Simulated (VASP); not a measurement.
# SH2 in VASP: single point with PBE+D3(BJ)

Aim: the single point of SH2 with PBE+D3(BJ).

Everything below comes from runs of VASP 6.6.1. Logs are shortened: lines on timing, memory, paths and dates and some standing lists are left out, and cuts for length are marked.

## Step 1: The cell of the first run

The cell holds a molecule in a box, 3 atoms: a = 8.060 Å, b = 8.060 Å, c = 24.140 Å, α = 90.00°, β = 90.00°, γ = 120.00°.

## Step 2: Single point, PBE+D3(BJ)

The input, INCAR:

```
SYSTEM = H2S
ALGO = Normal
DIPOL = 0.5 0.5 0.584
EDIFF = 1E-7
ENCUT = 520
GGA = PE
IDIPOL = 3
ISIF = 2
ISMEAR = 0
IVDW = 12
LASPH = .True.
LCHARG = .False.
LDIPOL = .True.
LREAL = .False.
LWAVE = .False.
NBANDS = 11
NELM = 100
PREC = Accurate
SIGMA = 0.1
```

The input, KPOINTS:

```
k-points
0
Gamma
  3 3 1
  0 0 0
```

The input, POSCAR:

```
H2S
1.0
    8.0601468051      0.0000000000      0.0000000000
   -4.0300734025      6.9802918914      0.0000000000
    0.0000000000      0.0000000000     24.1395764426
S H
1 2
Direct
    0.3932645367      0.1591133631      0.5884732150
    0.3820635975      0.3154242074      0.5708964184
    0.5874755240      0.2661237092      0.5911535234
```

Potentials or basis: VASP PAW PBE potentials, release 64 (S, H).

On the command line:

```bash
cat potpaw_PBE.64/S/POTCAR potpaw_PBE.64/H/POTCAR > POTCAR
mpirun -np 1 vasp_std > vasp.out
```

OUTCAR:

```text
SYSTEM = H2S
   EDIFF = 1E-7
   ENCUT = 520
   GGA = PE
   ISIF = 2
   ISMEAR = 0
   IVDW = 12
   LASPH = .True.
   LREAL = .False.
   NELM = 100
   PREC = Accurate
 IVDW          = 12

 ion  position               nearest neighbor table
   1  0.393  0.159  0.588-   3 1.36   2 1.37
   2  0.382  0.315  0.571-   1 1.37
   3  0.587  0.266  0.591-   1 1.36

  LATTYP: Found a hexagonal cell.
 ALAT       =     8.0601468051
 C/A-ratio  =     2.9949301205

  Lattice vectors:

 A1 = (   8.0601468051,   0.0000000000,   0.0000000000)
 A2 = (  -4.0300734025,   6.9802918914,   0.0000000000)
 A3 = (   0.0000000000,   0.0000000000,  24.1395764426)

Analysis of symmetry for initial positions (statically):
=====================================================================
 Subroutine PRICEL returns:
 Original cell was already a primitive cell.

 Routine SETGRP: Setting up the symmetry group for a
 hexagonal supercell.

 Subroutine GETGRP returns: Found  1 space group operations
 (whereof  1 operations were pure point group operations)
 out of a pool of 24 trial point group operations.

The static configuration has the point symmetry C_1 .

Analysis of symmetry for dynamics (positions and initial velocities):
=====================================================================
 Subroutine PRICEL returns:
 Original cell was already a primitive cell.

 Routine SETGRP: Setting up the symmetry group for a
 hexagonal supercell.

 Subroutine GETGRP returns: Found  1 space group operations
 (whereof  1 operations were pure point group operations)
 out of a pool of 24 trial point group operations.

The dynamic configuration has the point symmetry C_1 .

 Subroutine INISYM returns: Found  1 space group operations
 (whereof  1 operations are pure point group operations),
 and found     1 'primitive' translations

----------------------------------------------------------------------------------------

                                     Primitive cell

  volume of cell :    1358.1451

  direct lattice vectors                    reciprocal lattice vectors
     8.060146805  0.000000000  0.000000000     0.124067219  0.071630242  0.000000000
    -4.030073403  6.980291891  0.000000000     0.000000000  0.143260485  0.000000000
     0.000000000  0.000000000 24.139576443     0.000000000  0.000000000  0.041425748

  length of vectors
     8.060146805  8.060146805 24.139576443     0.143260485  0.143260485  0.041425748

  position of ions in fractional coordinates (direct lattice)
     0.393264537  0.159113363  0.588473215
     0.382063598  0.315424207  0.570896418
     0.587475524  0.266123709  0.591153523

  ion indices of the primitive-cell ions
   primitive index   ion index
                 1           1
                 2           2
                 3           3

----------------------------------------------------------------------------------------

 KPOINTS: k-points

Automatic generation of k-mesh.
 Grid dimensions read from file:
 generate k-points for:    3    3    1

 Generating k-lattice:

  Cartesian coordinates                     Fractional coordinates (reciprocal lattice)
     0.041355740  0.023876747  0.000000000     0.333333333 -0.000000000  0.000000000
     0.000000000  0.047753495  0.000000000     0.000000000  0.333333333  0.000000000
     0.000000000  0.000000000  0.041425748     0.000000000  0.000000000  1.000000000

  Length of vectors
     0.047753495  0.047753495  0.041425748

  Shift w.r.t. Gamma in fractional coordinates (k-lattice)
     0.000000000  0.000000000  0.000000000

 Subroutine IBZKPT returns following result:
 ===========================================

 Found      5 irreducible k-points:

 Following reciprocal coordinates:
            Coordinates               Weight
  0.000000  0.000000  0.000000      1.000000
  0.333333  0.000000  0.000000      2.000000
  0.000000  0.333333  0.000000      2.000000
 -0.333333  0.333333  0.000000      2.000000
  0.333333  0.333333  0.000000      2.000000
   k-points           NKPTS =      5   k-points in BZ     NKDIM =      5   number of bands    NBANDS=     11
   number of dos      NEDOS =    301   number of ions     NIONS =      3
   total plane-waves  NPLWV = 648000
   dimension x,y,z NGX =    60 NGY =   60 NGZ =  180
   dimension x,y,z NGXF=   120 NGYF=  120 NGZF=  360
   ions per type =               1   2
   NGX,Y,Z   is equivalent  to a cutoff of  12.38, 12.38, 12.40 a.u.
   NGXF,Y,Z  is equivalent  to a cutoff of  24.75, 24.75, 24.79 a.u.
 SYSTEM =  H2S
   PREC   = accura    normal or accurate (medium, high low for compatibility)
   ISTART =      0    job   : 0-new  1-cont  2-samecut
   ICHARG =      2    charge: 1-file 2-atom 10-const
   ISPIN  =      1    spin polarized calculation?
   LNONCOLLINEAR =      F non collinear calculations
   LSORBIT =      F    spin-orbit coupling
   LASPH  =      T    aspherical Exc in radial PAW
   ENCUT  =  520.0 eV  38.22 Ry    6.18 a.u.  14.99 14.99 44.88*2*pi/ulx,y,z
   NELM   =    100;   NELMIN=  2; NELMDL= -5     # of ELM steps
   EDIFF  = 0.1E-06   stopping-criterion for ELM
   LREAL  =      F    real-space projection
   EDIFFG = 0.1E-05   stopping-criterion for IOM
   NSW    =      0    number of steps for IOM
   IBRION =     -1    ionic relax: 0-MD 1-quasi-New 2-CG
   NFREE  =      0    steps in history (QN), initial steepest desc. (CG)
   ISIF   =      2    stress and relaxation
   ISYM   =      2    0-nonsym 1-usesym 2-fastsym
   POTIM  = 0.5000    time-step for ionic-motion
   TEBEG  =    0.0;   TEEND  =   0.0 temperature during run
   PSTRESS=    0.0 pullay stress
   NELECT =       8.0000    total number of electrons
   NUPDOWN=      -1.0000    fix difference up-down
   EMIN   =  10.00;   EMAX   =-10.00  energy-range for DOS
   EFERMI =   0.00;   METHOD = LEGACY
   ISMEAR =     0;   SIGMA  =   0.10  broadening in eV -4-tet -1-fermi 0-gaus
   EFERMI_NEDOS =   21; number of points for ismear=-14 and -15
   IALGO  =     38    algorithm
   IMIX   =      4    mixing-type and parameters
     AMIX     =   0.40;   BMIX     =  1.00
     AMIX_MAG =   1.60;   BMIX_MAG =  1.00
  volume/ion in A,a.u.               =     452.72      3055.07
  Fermi-wavevector in a.u.,A,eV,Ry     =   0.295658  0.558712  1.189334  0.087414
  Thomas-Fermi vector in A             =   1.159441
   LORBIT       =      0    0 simple, 1 ext, 2 COOP (PROOUT), +10 PAW based schemes
   GGA     = PE    functional components
   LHFCALC =     F    Hartree Fock is set to
   AEXX    =    0.0000 exact exchange contribution
   IVDW    =    12    specifies the selected vdW correction
   LEPSILON=     F    determine dielectric tensor
   LRPA    =     F    only Hartree local field effects (RPA)
 non-spin polarized calculation
 Gauss-broadening in eV      SIGMA  =   0.10
  energy-cutoff  :      520.00
  volume of cell :     1358.15
 maximum number of plane-waves:     36561
   NGX = 29   NGY = 29   NGZ = 89

 number of electron       8.0000001 magnetization

 dipolmoment           0.000000      0.000000      0.033042 electrons x Angstroem

 Free energy of the ion-electron system (eV)
  ---------------------------------------------------
  ext. energy  EPLUGINS =         0.00000000
  ---------------------------------------------------
  free energy    TOTEN  =       -11.20381689 eV

  energy without entropy =      -11.20381689  energy(sigma->0) =      -11.20381689

 E-fermi :  -5.6714     XC(G=0):  -0.5800

 val. band max:       -6.1904479978   @ k =   0.3333   0.0000   0.0000
 cond. band min:      -1.2046820886   @ k =   0.0000   0.0000   0.0000
 fundamental gap:      4.9857659092
 Fermi energy:        -5.6713589581

 k-point     1 :       0.0000    0.0000    0.0000
  band No.  band energies     occupation
      1     -18.3319      2.00000
      2     -10.7160      2.00000
      3      -9.0352      2.00000
      4      -6.1910      2.00000
      5      -1.2047      0.00000
      6      -0.6945      0.00000
      7       0.1525      0.00000
      8       0.2355      0.00000
      9       0.6959      0.00000
     10       0.9100      0.00000
     11       1.4650      0.00000

 k-point     2 :       0.3333    0.0000    0.0000
  band No.  band energies     occupation
      1     -18.3319      2.00000
      2     -10.7167      2.00000
      3      -9.0363      2.00000
      4      -6.1904      2.00000
      5      -0.9333      0.00000
      6      -0.6507      0.00000
      7       0.4503      0.00000
      8       0.5259      0.00000
      9       0.6380      0.00000
     10       1.0201      0.00000
     11       1.2147      0.00000

 k-point     3 :       0.0000    0.3333    0.0000
  band No.  band energies     occupation
      1     -18.3319      2.00000
      2     -10.7163      2.00000
      3      -9.0372      2.00000
      4      -6.1907      2.00000
      5      -0.8955      0.00000
      6      -0.6467      0.00000
      7       0.4430      0.00000
      8       0.5016      0.00000
      9       0.6299      0.00000
     10       1.0377      0.00000
     11       1.2181      0.00000

 k-point     4 :      -0.3333    0.3333    0.0000
  band No.  band energies     occupation
      1     -18.3319      2.00000
      2     -10.7170      2.00000
      3      -9.0360      2.00000
      4      -6.1909      2.00000
      5      -0.8714      0.00000
      6      -0.6678      0.00000
      7       0.4129      0.00000
      8       0.5234      0.00000
      9       0.6173      0.00000
     10       0.9795      0.00000
     11       1.2228      0.00000

 k-point     5 :       0.3333    0.3333    0.0000
  band No.  band energies     occupation
      1     -18.3318      2.00000
      2     -10.7170      2.00000
      3      -9.0371      2.00000
      4      -6.1905      2.00000
      5      -0.7080      0.00000
      6      -0.5483      0.00000
      7       0.3373      0.00000
      8       0.5637      0.00000
      9       1.0228      0.00000
     10       1.0720      0.00000
     11       1.1325      0.00000

------------------------ aborting loop because EDIFF is reached ----------------------------------------

 vacuum level on the upper side and lower side of the slab       (xc-potential included)        -0.011        -0.114

 Edisp (eV)   -0.02367

 E8    (eV) :    -0.0067

  FORCE on cell =-STRESS in cart. coord.  units (eV):
  Direction    XX          YY          ZZ          XY          YZ          ZX
  --------------------------------------------------------------------------------------
  -------------------------------------------------------------------------------------
  Total      -0.46992    -0.70580    -0.11066     0.16714     0.19786    -0.13485
  in kB      -0.55435    -0.83262    -0.13055     0.19717     0.23341    -0.15908
  external pressure =       -0.51 kB  Pullay stress =        0.00 kB

 VOLUME and BASIS-vectors are now :
 -----------------------------------------------------------------------------
  energy-cutoff  :      520.00
  volume of cell :     1358.15
      direct lattice vectors                 reciprocal lattice vectors
     8.060146805  0.000000000  0.000000000     0.124067219  0.071630242  0.000000000
    -4.030073403  6.980291891  0.000000000     0.000000000  0.143260485  0.000000000
     0.000000000  0.000000000 24.139576443     0.000000000  0.000000000  0.041425748

 POSITION                                       TOTAL-FORCE (eV/Angst)
 -----------------------------------------------------------------------------------
      2.52853      1.11066     14.20549        -0.089607      0.660580     -0.182104
      1.80831      2.20175     13.78120         0.289177     -0.493866      0.181766
      3.66264      1.85762     14.27020        -0.199570     -0.166713      0.000338
 -----------------------------------------------------------------------------------
    total drift:                               -0.000093     -0.000123     -0.000216

  FREE ENERGIE OF THE ION-ELECTRON SYSTEM (eV)
  ---------------------------------------------------
  free  energy   TOTEN  =       -11.2274898505 eV

  energy  without entropy=      -11.2274898505  energy(sigma->0) =      -11.22748985

 vacuum level on the upper side and lower side of the slab         0.188         0.080
```

Run time: 6.3 min. Hardware: 1 thread of AMD EPYC 7R13, shared host; peak memory 1.1 GiB.

Results:

* Free energy: -11.2275 eV
* Largest force: 0.691 eV/Å
* Gap between the frontier levels: 4.99 eV
* Dispersion energy per atom: -0.008 eV

Forces in eV/Å, atoms in the order of the input:
```
S   -0.090  0.661 -0.182
H    0.289 -0.494  0.182
H   -0.200 -0.167  0.000
```

Levels at points of the mesh, in eV from the valence-band top:
```tsv
k point	band 1	band 2	band 3	band 4	band 5	band 6	band 7	band 8
(0.00, 0.00, 0.00)	-12.14	-4.53	-2.84	0.00	4.99	5.50	6.34	6.43
```
